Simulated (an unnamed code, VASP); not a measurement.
**One calculation of SrRu3, two programs**

```
Sr Ru
1.0
     4.05589    0.00000    0.00000
     0.00000    4.05589    0.00000
     0.00000    0.00000    4.05589
Sr Ru
1 3
Direct
  0.00000 0.00000 0.00000
  0.00000 0.50000 0.50000
  0.50000 0.50000 0.00000
  0.50000 0.00000 0.50493
```

Alike in both runs: task single point; functional PBEsol; k mesh 8 × 8 × 8; occupations gaussian, width 0.05 eV; no spin polarisation.

|  | VASP | unnamed code |
| --- | --- | --- |
| version | VASP 6.6.1 | unnamed code |
| potentials or method | VASP PAW PBE potentials, release 64 (Sr_sv, Ru_pv) | scalar-relativistic, plane waves, PAW |
| plane-wave cutoff (eV) | 500 | 420 |
| valence electrons in the cell | 52 | 58 |

|  | VASP | unnamed code | unnamed code less VASP |
| --- | --- | --- | --- |
| pressure (GPa) | 0.7 | 0.0 | -0.70 |
| rms of the force components (eV/Å) | 0.043 | 0.040 | -0.0022 |

VASP's potentials were made for PBE, not for PBEsol. Atom by atom the forces differ by 0.003 eV/Å (rms over components). VASP's potentials hold 52 valence electrons a cell and the unnamed code's 58, so a difference there can come from the potentials and not from the codes.
